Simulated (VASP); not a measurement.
# Na (I-43d) in VASP: relaxation of cell and atoms with PBEsol

Aim: the relaxation of cell and atoms of Na with PBEsol.

Program: VASP 6.6.1. These are calculated values, not measurements. Logs are shortened: lines on timing, memory, paths and dates and some standing lists are left out, and cuts for length are marked.

## 1. The cell of the first run

It takes space group I-43d (No. 220, cubic). Conventional cell: a = 8.466 Å, b = 8.466 Å, c = 8.466 Å, α = 90.00°, β = 90.00°, γ = 90.00°. Within 4.8 Å of Na (site symmetry 3) lie 14 Na at 3.67 to 4.66 Å.

## 2. Relaxation of cell and atoms, PBEsol

The input, INCAR:

```
SYSTEM = Na
ALGO     = Normal         ! electronic algorithm
EDIFF    = 1E-7           ! SCF threshold, eV
EDIFFG   = -0.01          ! ionic threshold
ENCUT    = 600            ! plane-wave cutoff, eV
GGA      = PS             ! functional
IBRION   = 2              ! ionic algorithm
ISIF     = 3              ! what is computed and relaxed
ISMEAR   = 0              ! smearing method
LASPH    = .TRUE.         ! aspherical terms in the spheres
LCHARG   = .FALSE.        ! write CHGCAR
LREAL    = .FALSE.        ! projectors in reciprocal space
LWAVE    = .FALSE.        ! write WAVECAR
NELM     = 100            ! most SCF steps
NSW      = 100            ! ionic steps
PREC     = Accurate       ! precision mode
SIGMA    = 0.1            ! smearing width, eV
```

The input, KPOINTS:

```
k-points
0
G
  6 6 6
  0 0 0
```

The input, POSCAR:

```
Na
1.0
   -4.2330128800      4.2330128800      4.2330128800
    4.2330128800     -4.2330128800      4.2330128800
    4.2330128800      4.2330128800     -4.2330128800
Na
8
Direct
    0.5000000000      0.0000000000      0.4513301000
    0.4513301000      0.5000000000      0.0000000000
    0.0000000000      0.9513301000      0.5000000000
    0.9513301000      0.5000000000      0.0000000000
    0.0000000000      0.4513301000      0.5000000000
    0.5000000000      0.0000000000      0.9513301000
    0.5486699000      0.5486699000      0.5486699000
    0.0486699000      0.0486699000      0.0486699000
```

Potentials or basis: VASP PAW PBE potentials, release 64 (Na_pv).

Launch:

```
$ cat potpaw_PBE.64/Na_pv/POTCAR > POTCAR
$ mpirun -np 1 vasp_std > vasp.out
```

OUTCAR:

```text
SYSTEM = Na
   EDIFF = 1E-7
   EDIFFG = -0.01
   ENCUT = 600
   GGA = PS
   IBRION = 2
   ISIF = 3
   ISMEAR = 0
   LASPH = .TRUE.
   LREAL = .FALSE.
   NELM = 100
   NSW = 100
   PREC = Accurate

 ion  position               nearest neighbor table
   1  0.500  0.000  0.451-
   2  0.451  0.500  0.000-
   3  0.000  0.951  0.500-
   4  0.951  0.500  0.000-
   5  0.000  0.451  0.500-
   6  0.500  0.000  0.951-
   7  0.549  0.549  0.549-
   8  0.049  0.049  0.049-

  LATTYP: Found a body centered cubic cell.
 ALAT       =     8.4660257600

  Lattice vectors:

 A1 = (  -4.2330128800,   4.2330128800,   4.2330128800)
 A2 = (   4.2330128800,  -4.2330128800,   4.2330128800)
 A3 = (   4.2330128800,   4.2330128800,  -4.2330128800)

Analysis of symmetry for initial positions (statically):
=====================================================================
 Subroutine PRICEL returns:
 Original cell was already a primitive cell.

 Routine SETGRP: Setting up the symmetry group for a
 body centered cubic supercell.

 Subroutine GETGRP returns: Found 24 space group operations
 (whereof  3 operations were pure point group operations)
 out of a pool of 48 trial point group operations.

The static configuration has the point symmetry C_3 .
 The point group associated with its full space group is T_d .

Analysis of symmetry for dynamics (positions and initial velocities):
=====================================================================
 Subroutine PRICEL returns:
 Original cell was already a primitive cell.

 Routine SETGRP: Setting up the symmetry group for a
 body centered cubic supercell.

 Subroutine GETGRP returns: Found 24 space group operations
 (whereof  3 operations were pure point group operations)
 out of a pool of 48 trial point group operations.

The dynamic configuration has the point symmetry C_3 .
 The point group associated with its full space group is T_d .

 Subroutine INISYM returns: Found 24 space group operations
 (whereof  3 operations are pure point group operations),
 and found     1 'primitive' translations

----------------------------------------------------------------------------------------

                                     Primitive cell

  volume of cell :     303.3952

  direct lattice vectors                    reciprocal lattice vectors
    -4.233012880  4.233012880  4.233012880     0.000000000  0.118119178  0.118119178
     4.233012880 -4.233012880  4.233012880     0.118119178  0.000000000  0.118119178
     4.233012880  4.233012880 -4.233012880     0.118119178  0.118119178  0.000000000

  length of vectors
     7.331793377  7.331793377  7.331793377     0.167045743  0.167045743  0.167045743

  position of ions in fractional coordinates (direct lattice)
     0.500000000  0.000000000  0.451330100
     0.451330100  0.500000000  0.000000000
     0.000000000  0.951330100  0.500000000
     0.951330100  0.500000000  0.000000000
     0.000000000  0.451330100  0.500000000
     0.500000000  0.000000000  0.951330100
     0.548669900  0.548669900  0.548669900
     0.048669900  0.048669900  0.048669900

  ion indices of the primitive-cell ions
   primitive index   ion index
                 1           1
                 2           2
                 3           3
                 4           4
                 5           5
                 6           6
                 7           7
                 8           8

----------------------------------------------------------------------------------------

 KPOINTS: k-points

Automatic generation of k-mesh.
 Grid dimensions read from file:
 generate k-points for:    6    6    6

 Generating k-lattice:

  Cartesian coordinates                     Fractional coordinates (reciprocal lattice)
     0.000000000  0.019686530  0.019686530     0.166666667  0.000000000  0.000000000
     0.019686530  0.000000000  0.019686530     0.000000000  0.166666667  0.000000000
     0.019686530  0.019686530  0.000000000     0.000000000  0.000000000  0.166666667

  Length of vectors
     0.027840957  0.027840957  0.027840957

  Shift w.r.t. Gamma in fractional coordinates (k-lattice)
     0.000000000  0.000000000  0.000000000

 Subroutine IBZKPT returns following result:
 ===========================================

 Found     16 irreducible k-points:

 Following reciprocal coordinates:
            Coordinates               Weight
  0.000000  0.000000  0.000000      1.000000
  0.166667  0.000000  0.000000     12.000000
  0.333333  0.000000  0.000000     12.000000
  0.500000  0.000000  0.000000      6.000000
  0.166667  0.166667  0.000000     24.000000
  0.333333  0.166667  0.000000     48.000000
[... 8 lines left out ...]
  0.500000  0.500000  0.333333     12.000000
  0.500000  0.500000  0.500000      1.000000
   k-points           NKPTS =     16   k-points in BZ     NKDIM =     16   number of bands    NBANDS=     33
   number of dos      NEDOS =    301   number of ions     NIONS =      8
   total plane-waves  NPLWV = 216000
   dimension x,y,z NGX =    60 NGY =   60 NGZ =   60
   dimension x,y,z NGXF=   120 NGYF=  120 NGZF=  120
   ions per type =               8
   NGX,Y,Z   is equivalent  to a cutoff of  13.60, 13.60, 13.60 a.u.
   NGXF,Y,Z  is equivalent  to a cutoff of  27.21, 27.21, 27.21 a.u.
 SYSTEM =  Na
   PREC   = accura    normal or accurate (medium, high low for compatibility)
   ISTART =      0    job   : 0-new  1-cont  2-samecut
   ICHARG =      2    charge: 1-file 2-atom 10-const
   ISPIN  =      1    spin polarized calculation?
   LNONCOLLINEAR =      F non collinear calculations
   LSORBIT =      F    spin-orbit coupling
   LASPH  =      T    aspherical Exc in radial PAW
   ENCUT  =  600.0 eV  44.10 Ry    6.64 a.u.  14.64 14.64 14.64*2*pi/ulx,y,z
   NELM   =    100;   NELMIN=  2; NELMDL= -5     # of ELM steps
   EDIFF  = 0.1E-06   stopping-criterion for ELM
   LREAL  =      F    real-space projection
   EDIFFG = -.1E-01   stopping-criterion for IOM
   NSW    =    100    number of steps for IOM
   IBRION =      2    ionic relax: 0-MD 1-quasi-New 2-CG
   NFREE  =      1    steps in history (QN), initial steepest desc. (CG)
   ISIF   =      3    stress and relaxation
   ISYM   =      2    0-nonsym 1-usesym 2-fastsym
   POTIM  = 0.5000    time-step for ionic-motion
   TEBEG  =    0.0;   TEEND  =   0.0 temperature during run
   PSTRESS=    0.0 pullay stress
   NELECT =      56.0000    total number of electrons
   NUPDOWN=      -1.0000    fix difference up-down
   EMIN   =  10.00;   EMAX   =-10.00  energy-range for DOS
   EFERMI =   0.00;   METHOD = LEGACY
   ISMEAR =     0;   SIGMA  =   0.10  broadening in eV -4-tet -1-fermi 0-gaus
   EFERMI_NEDOS =   21; number of points for ismear=-14 and -15
   IALGO  =     38    algorithm
   IMIX   =      4    mixing-type and parameters
     AMIX     =   0.40;   BMIX     =  1.00
     AMIX_MAG =   1.60;   BMIX_MAG =  1.00
  volume/ion in A,a.u.               =      37.92       255.93
  Fermi-wavevector in a.u.,A,eV,Ry     =   0.932112  1.761436 11.821178  0.868832
  Thomas-Fermi vector in A             =   2.058675
   LORBIT       =      0    0 simple, 1 ext, 2 COOP (PROOUT), +10 PAW based schemes
   GGA     = PS    functional components
   LHFCALC =     F    Hartree Fock is set to
   AEXX    =    0.0000 exact exchange contribution
   IVDW    =     0    specifies the selected vdW correction
   LEPSILON=     F    determine dielectric tensor
   LRPA    =     F    only Hartree local field effects (RPA)
 conjugate gradient relaxation of ions
 non-spin polarized calculation
 Gauss-broadening in eV      SIGMA  =   0.10
  energy-cutoff  :      600.00
  volume of cell :      303.40
 maximum number of plane-waves:     10192
 NGX is ok and might be reduce to    60

--------------------------------------- Ionic step        1  -------------------------------------------

 number of electron      55.9999991 magnetization

 Free energy of the ion-electron system (eV)
  ---------------------------------------------------
  ext. energy  EPLUGINS =         0.00000000
  ---------------------------------------------------
  free energy    TOTEN  =       -11.13342530 eV

  energy without entropy =      -11.10346884  energy(sigma->0) =      -11.11844707

------------------------ aborting loop because EDIFF is reached ----------------------------------------

  FORCE on cell =-STRESS in cart. coord.  units (eV):
  Direction    XX          YY          ZZ          XY          YZ          ZX
  --------------------------------------------------------------------------------------
  -------------------------------------------------------------------------------------
  Total       -0.5252855     -0.5252855     -0.5252855      0.0000000     -0.0000000     -0.0000000
  in kB       -2.7739410     -2.7739410     -2.7739410      0.0000000     -0.0000000     -0.0000000
  external PRESSURE =      -2.7739410 kB  Pullay stress =       0.0000000 kB
[... 107 lines left out ...]
  FREE ENERGIE OF THE ION-ELECTRON SYSTEM (eV)
  ---------------------------------------------------
  free  energy   TOTEN  =       -11.1461117789 eV

  energy  without entropy=      -11.1165462436  energy(sigma->0) =      -11.13132901

[... ionic steps 4 to 10 ...]

--------------------------------------- Ionic step       11  -------------------------------------------

 number of electron      55.9999956 magnetization

------------------------ aborting loop because EDIFF is reached ----------------------------------------

  FORCE on cell =-STRESS in cart. coord.  units (eV):
  Direction    XX          YY          ZZ          XY          YZ          ZX
  --------------------------------------------------------------------------------------
  -------------------------------------------------------------------------------------
  Total        0.1721245      0.1721245      0.1721245      0.0000000      0.0000000     -0.0000000
  in kB        0.9621120      0.9621120      0.9621120      0.0000000      0.0000000     -0.0000000
  external PRESSURE =       0.9621120 kB  Pullay stress =       0.0000000 kB
[... 69 lines left out ...]
  energy  without entropy=      -11.1064674345  energy(sigma->0) =      -11.12169017

--------------------------------------- Ionic step       13  -------------------------------------------

 number of electron      55.9999926 magnetization

 Free energy of the ion-electron system (eV)
  ---------------------------------------------------
  ext. energy  EPLUGINS =         0.00000000
  ---------------------------------------------------
  free energy    TOTEN  =       -11.18922897 eV

  energy without entropy =      -11.15965660  energy(sigma->0) =      -11.17444278

 E-fermi :   0.3287     XC(G=0):  -6.5587

 val. band max:        0.2937479266   @ k =  -0.3333   0.5000   0.1667
 cond. band min:       0.4065154848   @ k =   0.3333   0.0000   0.0000
 fundamental gap:      0.1127675582
 Fermi energy:         0.3286955462

 k-point     1 :       0.0000    0.0000    0.0000
  band No.  band energies     occupation
      1     -24.4397      2.00000
      2     -24.4397      2.00000
      3     -24.4397      2.00000
      4     -24.4397      2.00000
      5     -24.4397      2.00000
      6     -24.4397      2.00000
[... 600 lines left out ...]
  FREE ENERGIE OF THE ION-ELECTRON SYSTEM (eV)
  ---------------------------------------------------
  free  energy   TOTEN  =       -11.1892289689 eV

  energy  without entropy=      -11.1596565959  energy(sigma->0) =      -11.17444278

 reached required accuracy - stopping structural energy minimisation
```

Wall time 13 min (1 thread of Intel Xeon 6975P-C (Granite Rapids), shared host); peak memory 0.58 GiB.

Results:

```
Free energy                           : -11.1892 eV
Relaxed volume                        : 36.27 Å³/atom
Relaxed cell                          : a = 7.224 Å, b = 7.224 Å, c = 7.224 Å, α = 109.47°, β = 109.47°, γ = 109.47°
Space group after relaxing (to 0.1 Å) : Im-3m (No. 229)
Energy gained by relaxing             : 7.0 meV/atom
Ionic steps                           : 13
Pressure after relaxing               : 0.0 GPa
Band gap on the k mesh                : zero (bands 28 and 29 overlap by 1.89 eV)
```

Step by step:
```csv
step,energy change (eV),largest force (eV/Å),pressure (GPa),volume (Å³)
1,0.0000,0.0361,-0.28,303.40
2,-0.0050,0.0367,-0.22,300.52
3,-0.0127,0.0383,-0.02,292.01
4,-0.0129,0.0385,0.05,289.75
5,-0.0129,0.0386,0.03,290.28
6,-0.0140,0.0377,0.04,290.24
7,-0.0171,0.0351,0.03,290.12
8,-0.0227,0.0311,0.03,289.89
9,-0.0325,0.0249,0.04,289.42
10,-0.0457,0.0149,0.05,288.49
11,-0.0549,0.0000,0.10,286.63
12,-0.0035,0.0016,-0.58,316.76
13,-0.0558,0.0000,-0.01,290.19
```

Final structure:
```
Na
1.0
    -4.17071    4.17071    4.17071
     4.17071   -4.17071    4.17071
     4.17071    4.17071   -4.17071
Na
8
Direct
  0.50000 0.00000 0.49984
  0.49984 0.50000 0.00000
  0.00000 0.99984 0.50000
  0.99984 0.50000 0.00000
  0.00000 0.49984 0.50000
  0.50000 0.00000 0.99984
  0.50016 0.50016 0.50016
  0.00016 0.00016 0.00016
```

Levels at points of the mesh, in eV from the Fermi level:
```csv
k point,band 25,band 26,band 27,band 28,band 29,band 30,band 31,band 32
"(0.00, 0.00, 0.00)",-3.28,0.79,0.79,0.79,0.79,0.79,0.79,1.29
"(0.50, 0.00, 0.00)",-2.18,-2.18,-0.04,-0.04,-0.04,-0.04,1.78,1.78
"(0.50, 0.50, 0.50)",-1.09,-1.09,-1.09,-1.09,-1.09,-1.09,2.77,2.77
```

Caveat: the PAW data sets were made with another functional, which shifts forces and pressure a little.

The gap in the log of VASP goes by the Fermi energy; the results here count the filled bands.